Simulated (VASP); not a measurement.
**Si11N16 (a cell with a defect): single point with PBEsol**

Si11N16 (a cell with a defect):

```
CELL_PARAMETERS angstrom
7.66339 0.00000 0.00000
-3.83169 6.63669 0.00000
0.00000 0.00000 5.85228
ATOMIC_POSITIONS crystal
Si 0.19319 0.81865 0.38918
Si 0.41368 0.23544 0.12115
Si 0.82921 0.59268 0.11415
Si 0.20177 0.41521 0.38003
Si 0.58509 0.77311 0.36446
Si 0.78254 0.17658 0.12605
Si 0.21235 0.82694 0.86837
Si 0.63367 0.46793 0.53575
Si 0.19636 0.41493 0.88313
Si 0.58892 0.76266 0.87261
Si 0.78714 0.17822 0.62975
N 0.32620 0.67515 0.36462
N 0.67155 0.32403 0.13347
N 0.93539 0.64709 0.37290
N 0.28428 0.97321 0.13265
N 0.67300 0.70679 0.12120
N 0.39708 0.35631 0.37453
N 0.04454 0.32300 0.13525
N 0.71870 0.03221 0.37483
N 0.33514 0.67821 0.87844
N 0.67498 0.30630 0.65754
N 0.97137 0.65523 0.89112
N 0.27094 0.95445 0.62472
N 0.64877 0.69412 0.61502
N 0.36241 0.33872 0.89954
N 0.05376 0.32164 0.62617
N 0.72373 0.02709 0.87787
```

```yaml
Program: VASP 6.6.1
Task: single point
Functional: PBEsol
Potentials_or_basis: VASP PAW PBE potentials, release 64 (Si, N)
Cutoff: 520 eV
k_mesh: 1 × 1 × 1, shifted
Occupations: fermi-dirac, width 0.01 eV
Spin: no spin polarisation
Dipole_correction: no
Charge: -4
Further_INCAR_settings: ALGO = Normal; EDIFF = 1e-06; NBANDS = 81; NELECT = 128.0
```

```
Largest force : 0.208 eV/Å
```

Forces on the atoms (eV/Å):
```
Si   0.021 -0.163 -0.023
Si   0.004  0.113  0.021
Si  -0.077 -0.158 -0.001
Si  -0.043  0.023  0.042
Si   0.020 -0.069  0.017
Si   0.057  0.083  0.009
Si   0.034 -0.084  0.071
Si   0.040  0.057 -0.003
Si  -0.128  0.050 -0.060
Si   0.024 -0.063  0.025
Si   0.105  0.026 -0.058
N   -0.071  0.038  0.059
N    0.042  0.146 -0.037
N    0.048  0.104  0.113
N    0.052 -0.134 -0.016
N    0.007 -0.063  0.037
N    0.007  0.047 -0.106
N   -0.056 -0.018  0.009
N   -0.050  0.060  0.037
N   -0.082  0.005  0.088
N   -0.022  0.007 -0.041
N    0.028  0.020 -0.205
N    0.109  0.011 -0.009
N   -0.051 -0.019 -0.097
N    0.104 -0.020  0.032
N   -0.089 -0.047  0.051
N   -0.034  0.050  0.044
```

Levels at points of the mesh, in eV from the Fermi level:
```
           k point  band 61  band 62  band 63  band 64  band 65  band 66  band 67  band 68
(0.25, 0.25, 0.25)    -1.13    -0.97    -0.74    -0.31     2.65     3.44     3.60     4.11
```

Run time: 5 min on 1 thread of Intel Xeon 8481C (shared host), peak memory 0.47 GiB.

Caveat: the cell carries a net charge on a neutralising background, which shifts energy and pressure; the cell is charged against a uniform background, so pressure and absolute levels hang on convention; the PAW data sets were made with another functional, which shifts forces and pressure a little.
